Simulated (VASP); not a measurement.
Input of a VASP 6.6.1 run:

Contents of INCAR:

```
SYSTEM = TiO2
  PREC = Accurate
  ENCUT = 600
  EDIFF = 1E-6
  ISMEAR = -1
  SIGMA = 0.05
  LREAL = .FALSE.
  LASPH = .TRUE.
  NELM = 100
  ALGO = Normal
  ISIF = 3
  LWAVE = .FALSE.
  LCHARG = .FALSE.
  GGA = PE
  IVDW = 12
  IBRION = 2
  NSW = 60
  EDIFFG = -0.01
```

The input KPOINTS:

```
Automatic mesh
0
G
  10 10 10
  0 0 0
```

File POSCAR:

```
TiO2
1.0
   -1.8921000000      1.8921000000      4.7573000000
    1.8921000000     -1.8921000000      4.7573000000
    1.8921000000      1.8921000000     -4.7573000000
Ti O
2 4
Direct
    0.7500000000      0.2500000000      0.5000000000
    0.0000000000      0.0000000000      0.0000000000
    0.7919000000      0.7919000000      0.0000000000
    0.5419000000      0.0419000000      0.5000000000
    0.9581000000      0.4581000000      0.5000000000
    0.2081000000      0.2081000000      0.0000000000
```

Potentials or basis: VASP PAW PBE potentials, release 64 (Ti_sv, O).

The run is started by

```console
$ cat potpaw_PBE.64/Ti_sv/POTCAR potpaw_PBE.64/O/POTCAR > POTCAR
$ mpirun -np 1 vasp_std > vasp.out
```

Q: What does it give for the relaxed cell?

A: a = 5.482 Å, b = 5.482 Å, c = 5.482 Å, α = 139.53°, β = 139.53°, γ = 58.56°.

Q: Predict the band gap on the k mesh.

A: 2.08 eV (least direct gap 2.43 eV).

Q: Predict the dispersion energy per atom.

A: -0.224 eV.

Q: What does it give for the space group after relaxing (to 0.1 Å)?

A: I4_1/amd (No. 141).

Forces in eV/Å, atoms in the order of the input:
```
Ti   0.000  0.000  0.000
Ti   0.000  0.000  0.000
O    0.000  0.000  0.008
O    0.000  0.000  0.008
O    0.000  0.000 -0.008
O    0.000  0.000 -0.008
```

A k mesh can miss the band edges. Zero-point motion and thermal expansion aren't in these numbers.

The PBE+D3(BJ) cell relaxation behind this (6 atoms in its input) took 13 min (wall time) on one MPI rank of Intel Xeon Platinum 8488C (Sapphire Rapids). The host was shared with other jobs, which can slow a run.
